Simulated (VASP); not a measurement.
# NbSi26C27 (a cell with a defect) in VASP: relaxation of the atoms with PBE

Aim: the relaxation of the atoms of NbSi26C27 (a cell with a defect) with PBE.

Everything below comes from runs of VASP 6.6.1. Logs are shortened: lines on timing, memory, paths and dates and some standing lists are left out, and cuts for length are marked.

### 1 The cell of the first run

The cell holds a defect, 54 atoms: a = 9.245 Å, b = 9.245 Å, c = 9.245 Å, α = 60.00°, β = 60.00°, γ = 60.00°.

### 2 Relaxation of the atoms, PBE

File INCAR:

```
SYSTEM = NbSi26C27
  ALGO = Normal
  EDIFF = 1E-7
  EDIFFG = -0.03
  ENCUT = 520
  GGA = PE
  IBRION = 2
  ISIF = 2
  ISMEAR = -1
  LASPH = .TRUE.
  LCHARG = .FALSE.
  LREAL = Auto
  LUSENCCL = .FALSE.
  LWAVE = .FALSE.
  NELECT = 224.0
  NELM = 80
  NSW = 60
  PREC = Accurate
  SIGMA = 0.01
```

File KPOINTS:

```
k-points
0
G
  3 3 3
  0 0 0
```

File POSCAR:

```
NbSi26C27
1.0
    0.0000000000      6.5370000000      6.5370000000
    6.5370000000      0.0000000000      6.5370000000
    6.5370000000      6.5370000000      0.0000000000
Nb Si C
1 26 27
Direct
    0.0000000000      0.0000000000      0.0000000000
    0.0000000000      0.0000000000      0.3333333333
    0.0000000000      0.0000000000      0.6666666667
    0.0000000000      0.3333333333      0.0000000000
    0.0000000000      0.3333333333      0.3333333333
    0.0000000000      0.3333333333      0.6666666667
    0.0000000000      0.6666666667      0.0000000000
    0.0000000000      0.6666666667      0.3333333333
    0.0000000000      0.6666666667      0.6666666667
    0.3333333333      0.0000000000      0.0000000000
    0.3333333333      0.0000000000      0.3333333333
    0.3333333333      0.0000000000      0.6666666667
    0.3333333333      0.3333333333      0.0000000000
    0.3333333333      0.3333333333      0.3333333333
    0.3333333333      0.3333333333      0.6666666667
    0.3333333333      0.6666666667      0.0000000000
    0.3333333333      0.6666666667      0.3333333333
    0.3333333333      0.6666666667      0.6666666667
    0.6666666667      0.0000000000      0.0000000000
    0.6666666667      0.0000000000      0.3333333333
    0.6666666667      0.0000000000      0.6666666667
    0.6666666667      0.3333333333      0.0000000000
    0.6666666667      0.3333333333      0.3333333333
    0.6666666667      0.3333333333      0.6666666667
    0.6666666667      0.6666666667      0.0000000000
    0.6666666667      0.6666666667      0.3333333333
    0.6666666667      0.6666666667      0.6666666667
    0.0833333333      0.0833333333      0.0833333333
    0.0833333333      0.0833333333      0.4166666667
    0.0833333333      0.0833333333      0.7500000000
    0.0833333333      0.4166666667      0.0833333333
    0.0833333333      0.4166666667      0.4166666667
    0.0833333333      0.4166666667      0.7500000000
    0.0833333333      0.7500000000      0.0833333333
    0.0833333333      0.7500000000      0.4166666667
    0.0833333333      0.7500000000      0.7500000000
    0.4166666667      0.0833333333      0.0833333333
    0.4166666667      0.0833333333      0.4166666667
    0.4166666667      0.0833333333      0.7500000000
    0.4166666667      0.4166666667      0.0833333333
    0.4166666667      0.4166666667      0.4166666667
    0.4166666667      0.4166666667      0.7500000000
    0.4166666667      0.7500000000      0.0833333333
    0.4166666667      0.7500000000      0.4166666667
    0.4166666667      0.7500000000      0.7500000000
    0.7500000000      0.0833333333      0.0833333333
    0.7500000000      0.0833333333      0.4166666667
    0.7500000000      0.0833333333      0.7500000000
    0.7500000000      0.4166666667      0.0833333333
    0.7500000000      0.4166666667      0.4166666667
    0.7500000000      0.4166666667      0.7500000000
    0.7500000000      0.7500000000      0.0833333333
    0.7500000000      0.7500000000      0.4166666667
    0.7500000000      0.7500000000      0.7500000000
```

Potentials or basis: VASP PAW PBE potentials, release 64 (Nb_sv, Si, C).

The run is started by

```
$ cat potpaw_PBE.64/Nb_sv/POTCAR potpaw_PBE.64/Si/POTCAR potpaw_PBE.64/C/POTCAR > POTCAR
$ mpirun -np 1 vasp_std > vasp.out
```

OUTCAR:

```text
SYSTEM = NbSi26C27
   EDIFF = 1E-7
   EDIFFG = -0.03
   ENCUT = 520
   GGA = PE
   IBRION = 2
   ISIF = 2
   ISMEAR = -1
   LASPH = .TRUE.
   LREAL = Auto
   NELECT = 224.0
   NELM = 80
   NSW = 60
   PREC = Accurate

 ion  position               nearest neighbor table
   1  0.000  0.000  0.000-  28 1.89  30 1.89  34 1.89  46 1.89   7 3.08   8 3.08  10 3.08  12 3.08
                            16 3.08  19 3.08  20 3.08  22 3.08   2 3.08   3 3.08   4 3.08   6 3.08
   2  0.000  0.000  0.333-  28 1.89  29 1.89  35 1.89  47 1.89  10 3.08  11 3.08  17 3.08  20 3.08
                            23 3.08   1 3.08   4 3.08   5 3.08   8 3.08  21 3.08   9 3.08   3 3.08
   3  0.000  0.000  0.667-  30 1.89  29 1.89  36 1.89  48 1.89  12 3.08  18 3.08  19 3.08  21 3.08
                            24 3.08   1 3.08   6 3.08   7 3.08   9 3.08  11 3.08   5 3.08   2 3.08
   4  0.000  0.333  0.000-  28 1.89  31 1.89  33 1.89  49 1.89  10 3.08  13 3.08  15 3.08  22 3.08
                            23 3.08   1 3.08   2 3.08   5 3.08   6 3.08   9 3.08  25 3.08   7 3.08
   5  0.000  0.333  0.333-  29 1.89  31 1.89  50 1.89  32 1.89  14 3.08  23 3.08   2 3.08   4 3.08
                            11 3.08  13 3.08   3 3.08   7 3.08  24 3.08  26 3.08   6 3.08   8 3.08
   6  0.000  0.333  0.667-  30 1.89  32 1.89  33 1.89  51 1.89  15 3.08  22 3.08  24 3.08   1 3.08
                             3 3.08   4 3.08  12 3.08  14 3.08  27 3.08   8 3.08   9 3.08   5 3.08
   7  0.000  0.667  0.000-  34 1.89  31 1.89  36 1.89  52 1.89  16 3.08  18 3.08  19 3.08  25 3.08
                            26 3.08   1 3.08   3 3.08   8 3.08   9 3.08  13 3.08   5 3.08   4 3.08
   8  0.000  0.667  0.333-  32 1.89  34 1.89  35 1.89  53 1.89  17 3.08  20 3.08  26 3.08   1 3.08
                             2 3.08   7 3.08  16 3.08  14 3.08  27 3.08   5 3.08   9 3.08   6 3.08
   9  0.000  0.667  0.667-  36 1.89  35 1.89  33 1.89  54 1.89  25 3.08  27 3.08   3 3.08   7 3.08
[... 62 lines left out ...]
  53  0.750  0.750  0.417-   8 1.89  20 1.89  26 1.89  27 1.89
  54  0.750  0.750  0.750-  27 1.89  21 1.89  25 1.89   9 1.89

  LATTYP: Found a face centered cubic cell.
 ALAT       =    13.0740000000

  Lattice vectors:

 A1 = (   0.0000000000,   6.5370000000,   6.5370000000)
 A2 = (   6.5370000000,   0.0000000000,   6.5370000000)
 A3 = (   6.5370000000,   6.5370000000,   0.0000000000)

Analysis of symmetry for initial positions (statically):
=====================================================================
 Subroutine PRICEL returns:
 Original cell was already a primitive cell.

 Routine SETGRP: Setting up the symmetry group for a
 face centered cubic supercell.

 Subroutine GETGRP returns: Found 24 space group operations
 (whereof 24 operations were pure point group operations)
 out of a pool of 48 trial point group operations.

The static configuration has the point symmetry T_d .

Analysis of symmetry for dynamics (positions and initial velocities):
=====================================================================
 Subroutine PRICEL returns:
 Original cell was already a primitive cell.

 Routine SETGRP: Setting up the symmetry group for a
 face centered cubic supercell.

 Subroutine GETGRP returns: Found 24 space group operations
 (whereof 24 operations were pure point group operations)
 out of a pool of 48 trial point group operations.

The dynamic configuration has the point symmetry T_d .

 Subroutine INISYM returns: Found 24 space group operations
 (whereof 24 operations are pure point group operations),
 and found     1 'primitive' translations

----------------------------------------------------------------------------------------

                                     Primitive cell

  volume of cell :     558.6830

  direct lattice vectors                    reciprocal lattice vectors
     0.000000000  6.537000000  6.537000000    -0.076487685  0.076487685  0.076487685
     6.537000000  0.000000000  6.537000000     0.076487685 -0.076487685  0.076487685
     6.537000000  6.537000000  0.000000000     0.076487685  0.076487685 -0.076487685

  length of vectors
     9.244714057  9.244714057  9.244714057     0.132480557  0.132480557  0.132480557

  position of ions in fractional coordinates (direct lattice)
     0.000000000  0.000000000  0.000000000
     0.000000000  0.000000000  0.333333333
     0.000000000  0.000000000  0.666666667
     0.000000000  0.333333333  0.000000000
     0.000000000  0.333333333  0.333333333
     0.000000000  0.333333333  0.666666667
[... 46 lines left out ...]
     0.750000000  0.750000000  0.416666667
     0.750000000  0.750000000  0.750000000

  ion indices of the primitive-cell ions
   primitive index   ion index
                 1           1
                 2           2
[... 67 lines left out ...]

  Length of vectors
     0.044160186  0.044160186  0.044160186

  Shift w.r.t. Gamma in fractional coordinates (k-lattice)
     0.000000000  0.000000000  0.000000000

 Subroutine IBZKPT returns following result:
 ===========================================

 Found      4 irreducible k-points:

 Following reciprocal coordinates:
            Coordinates               Weight
  0.000000  0.000000  0.000000      1.000000
  0.333333  0.000000  0.000000      8.000000
  0.333333  0.333333  0.000000      6.000000
 -0.333333  0.333333  0.000000     12.000000
   k-points           NKPTS =      4   k-points in BZ     NKDIM =      4   number of bands    NBANDS=    140
   number of dos      NEDOS =    301   number of ions     NIONS =     54
   total plane-waves  NPLWV = 343000
   dimension x,y,z NGX =    70 NGY =   70 NGZ =   70
   dimension x,y,z NGXF=   140 NGYF=  140 NGZF=  140
   ions per type =               1  26  27
   NGX,Y,Z   is equivalent  to a cutoff of  12.59, 12.59, 12.59 a.u.
   NGXF,Y,Z  is equivalent  to a cutoff of  25.18, 25.18, 25.18 a.u.
 SYSTEM =  NbSi26C27
   PREC   = accura    normal or accurate (medium, high low for compatibility)
   ISTART =      0    job   : 0-new  1-cont  2-samecut
   ICHARG =      2    charge: 1-file 2-atom 10-const
   ISPIN  =      1    spin polarized calculation?
   LNONCOLLINEAR =      F non collinear calculations
   LSORBIT =      F    spin-orbit coupling
   LASPH  =      T    aspherical Exc in radial PAW
   ENCUT  =  520.0 eV  38.22 Ry    6.18 a.u.  17.19 17.19 17.19*2*pi/ulx,y,z
   NELM   =     80;   NELMIN=  2; NELMDL= -5     # of ELM steps
   EDIFF  = 0.1E-06   stopping-criterion for ELM
   LREAL  =      T    real-space projection
   EDIFFG = -.3E-01   stopping-criterion for IOM
   NSW    =     60    number of steps for IOM
   IBRION =      2    ionic relax: 0-MD 1-quasi-New 2-CG
   NFREE  =      1    steps in history (QN), initial steepest desc. (CG)
   ISIF   =      2    stress and relaxation
   ISYM   =      2    0-nonsym 1-usesym 2-fastsym
   POTIM  = 0.5000    time-step for ionic-motion
   TEBEG  =    0.0;   TEEND  =   0.0 temperature during run
   PSTRESS=    0.0 pullay stress
   NELECT =     224.0000    total number of electrons
   NUPDOWN=      -1.0000    fix difference up-down
   EMIN   =  10.00;   EMAX   =-10.00  energy-range for DOS
   EFERMI =   0.00;   METHOD = LEGACY
   ISMEAR =    -1;   SIGMA  =   0.01  broadening in eV -4-tet -1-fermi 0-gaus
   EFERMI_NEDOS =   21; number of points for ismear=-14 and -15
   IALGO  =     38    algorithm
   IMIX   =      4    mixing-type and parameters
     AMIX     =   0.40;   BMIX     =  1.00
     AMIX_MAG =   1.60;   BMIX_MAG =  1.00
  volume/ion in A,a.u.               =      10.35        69.82
  Fermi-wavevector in a.u.,A,eV,Ry     =   1.207172  2.281224 19.827271  1.457263
  Thomas-Fermi vector in A             =   2.342817
   LORBIT       =      0    0 simple, 1 ext, 2 COOP (PROOUT), +10 PAW based schemes
   GGA     = PE    functional components
   LHFCALC =     F    Hartree Fock is set to
   AEXX    =    0.0000 exact exchange contribution
   IVDW    =     0    specifies the selected vdW correction
   LEPSILON=     F    determine dielectric tensor
   LRPA    =     F    only Hartree local field effects (RPA)
 conjugate gradient relaxation of ions
 non-spin polarized calculation
  energy-cutoff  :      520.00
  volume of cell :      558.68
 maximum number of plane-waves:     15070
 NGX is ok and might be reduce to    70

--------------------------------------- Ionic step        1  -------------------------------------------

 number of electron     223.9999999 magnetization

 Free energy of the ion-electron system (eV)
  ---------------------------------------------------
  ext. energy  EPLUGINS =         0.00000000
  ---------------------------------------------------
  free energy    TOTEN  =      -416.78247250 eV

  energy without entropy =     -416.78247250  energy(sigma->0) =     -416.78247250

------------------------ aborting loop because EDIFF is reached ----------------------------------------

  FORCE on cell =-STRESS in cart. coord.  units (eV):
  Direction    XX          YY          ZZ          XY          YZ          ZX
  --------------------------------------------------------------------------------------
  -------------------------------------------------------------------------------------
  Total       13.6628831     13.6628831     13.6628831     -0.0000000      0.0000000     -0.0000000
  in kB       39.1820798     39.1820798     39.1820798     -0.0000000      0.0000000     -0.0000000
  external PRESSURE =      39.1820798 kB  Pullay stress =       0.0000000 kB
[... 603 lines left out ...]
--------------------------------------- Ionic step        8  -------------------------------------------

 number of electron     223.9999998 magnetization

 Free energy of the ion-electron system (eV)
  ---------------------------------------------------
  ext. energy  EPLUGINS =         0.00000000
  ---------------------------------------------------
  free energy    TOTEN  =      -417.96428543 eV

  energy without entropy =     -417.96428543  energy(sigma->0) =     -417.96428543

 E-fermi :   8.4617     XC(G=0): -11.4060

 val. band max:        8.1553270046   @ k =   0.0000   0.0000   0.0000
 cond. band min:       9.7043173078   @ k =   0.3333   0.3333   0.0000
 fundamental gap:      1.5489903032
 Fermi energy:         8.4616794774

 k-point     1 :       0.0000    0.0000    0.0000
  band No.  band energies     occupation
      1     -46.2927      2.00000
      2     -22.5310      2.00000
      3     -22.5310      2.00000
      4     -22.5310      2.00000
      5      -7.0939      2.00000
      6      -5.1538      2.00000
[... 497 lines left out ...]
    123      12.6024      0.00000
    124      12.8352      0.00000
 [bands above 124 left out]

------------------------ aborting loop because EDIFF is reached ----------------------------------------

  FORCE on cell =-STRESS in cart. coord.  units (eV):
  Direction    XX          YY          ZZ          XY          YZ          ZX
  --------------------------------------------------------------------------------------
  -------------------------------------------------------------------------------------
  Total        9.7758325      9.7758325      9.7758325     -0.0000000      0.0000000      0.0000000
  in kB       28.0348916     28.0348916     28.0348916     -0.0000000      0.0000000      0.0000000
  external PRESSURE =      28.0348916 kB  Pullay stress =       0.0000000 kB
[... 69 lines left out ...]
  FREE ENERGIE OF THE ION-ELECTRON SYSTEM (eV)
  ---------------------------------------------------
  free  energy   TOTEN  =      -417.9642854267 eV

  energy  without entropy=     -417.9642854267  energy(sigma->0) =     -417.96428543

 reached required accuracy - stopping structural energy minimisation
```

Run time: 15 min. Hardware: 1 × NVIDIA H100 80GB with 1 thread of Intel Xeon Platinum 8481C at 2.70GHz (Sapphire Rapids), shared host; peak memory 1.6 GiB.

Results:

* Free energy: -417.9643 eV
* Energy gained by relaxing: 21.9 meV/atom
* Ionic steps: 8
* Largest force after relaxing: 0.011 eV/Å

Forces in eV/Å, atoms in the order of the input:
```
Nb   0.000  0.000  0.000
Si  -0.001 -0.001 -0.002
Si   0.001  0.001 -0.002
Si  -0.001 -0.002 -0.001
Si   0.006 -0.006 -0.006
Si   0.002  0.001 -0.001
Si   0.001 -0.002  0.001
Si   0.002 -0.001  0.001
Si  -0.003  0.003  0.003
Si  -0.002 -0.001 -0.001
Si  -0.006  0.006 -0.006
Si   0.001  0.002 -0.001
Si  -0.006 -0.006  0.006
Si   0.006  0.006  0.006
Si   0.000  0.000  0.009
Si   0.001 -0.001  0.002
Si   0.000  0.009  0.000
Si  -0.009  0.000  0.000
Si  -0.002  0.001  0.001
Si  -0.001  0.002  0.001
Si   0.003 -0.003  0.003
Si  -0.001  0.001  0.002
Si   0.009  0.000  0.000
Si   0.000 -0.009  0.000
Si   0.003  0.003 -0.003
Si   0.000  0.000 -0.009
Si  -0.003 -0.003 -0.003
C    0.001  0.001  0.001
C    0.000  0.000 -0.002
C   -0.001 -0.001  0.001
C    0.000 -0.002  0.000
C    0.002  0.000  0.000
C    0.002 -0.002 -0.003
C   -0.001  0.001 -0.001
C    0.002 -0.003 -0.002
C    0.003 -0.002 -0.002
C   -0.002  0.000  0.000
C    0.000  0.002  0.000
C   -0.002  0.002 -0.003
C    0.000  0.000  0.002
C   -0.005 -0.005 -0.005
C    0.005  0.005 -0.005
C   -0.002 -0.003  0.002
C    0.005 -0.005  0.005
C    0.003  0.002  0.002
C    0.001 -0.001 -0.001
C   -0.003  0.002 -0.002
C   -0.002  0.003 -0.002
C   -0.003 -0.002  0.002
C   -0.005  0.005  0.005
C    0.002  0.003  0.002
C   -0.002 -0.002  0.003
C    0.002  0.002  0.003
C    0.000  0.000  0.000
```

Step by step:
| step | energy change (eV) | largest force (eV/Å) | pressure (GPa) |
| --- | --- | --- | --- |
| 1 | 0.0000 | 4.2903 | 3.92 |
| 2 | -0.7777 | 2.0712 | 2.50 |
| 3 | -1.1289 | 0.4998 | 2.81 |
| 4 | -1.1582 | 0.3254 | 2.82 |
| 5 | -1.1771 | 0.1210 | 2.81 |
| 6 | -1.1816 | 0.0434 | 2.80 |
| 7 | -1.1816 | 0.0371 | 2.80 |
| 8 | -1.1818 | 0.0105 | 2.80 |

Final structure:
```
Nb Si C
1.0
     0.00000    6.53700    6.53700
     6.53700    0.00000    6.53700
     6.53700    6.53700    0.00000
Nb Si C
1 26 27
Cartesian
  0.0000 0.0000 0.0000
  8.7403 8.7403 13.0609
  10.8707 10.8707 13.0609
  8.7403 13.0609 8.7403
  4.3606 8.7134 8.7134
  6.5501 10.8707 8.7403
  10.8707 13.0609 10.8707
  6.5501 8.7403 10.8707
  8.7172 10.8938 10.8938
  13.0609 8.7403 8.7403
  8.7134 4.3606 8.7134
  10.8707 6.5501 8.7403
  8.7134 8.7134 4.3606
  4.3606 4.3606 4.3606
  6.5370 6.5370 4.3625
  10.8707 8.7403 6.5501
  6.5370 4.3625 6.5370
  8.7115 6.5370 6.5370
  13.0609 10.8707 10.8707
  8.7403 6.5501 10.8707
  10.8938 8.7172 10.8938
  8.7403 10.8707 6.5501
  4.3625 6.5370 6.5370
  6.5370 8.7115 6.5370
  10.8938 10.8938 8.7172
  6.5370 6.5370 8.7115
  8.7172 8.7172 8.7172
  1.1630 1.1630 1.1630
  3.2685 3.2685 1.0932
  5.3740 5.3740 1.1630
  3.2685 1.0932 3.2685
  5.4438 3.2685 3.2685
  7.6265 5.4475 3.2704
  5.3740 1.1630 5.3740
  7.6265 3.2704 5.4475
  9.8036 5.4475 5.4475
  1.0932 3.2685 3.2685
  3.2685 5.4438 3.2685
  5.4475 7.6265 3.2704
  3.2685 3.2685 5.4438
  5.4473 5.4473 5.4473
  7.6267 7.6267 5.4473
  5.4475 3.2704 7.6265
  7.6267 5.4473 7.6267
  9.8036 7.6265 7.6265
  1.1630 5.3740 5.3740
  3.2704 7.6265 5.4475
  5.4475 9.8036 5.4475
  3.2704 5.4475 7.6265
  5.4473 7.6267 7.6267
  7.6265 9.8036 7.6265
  5.4475 5.4475 9.8036
  7.6265 7.6265 9.8036
  9.8055 9.8055 9.8055
```

Caveat: the cell carries a net charge on a neutralising background, which shifts energy and pressure; the cell is charged against a uniform background, so pressure and absolute levels hang on convention.
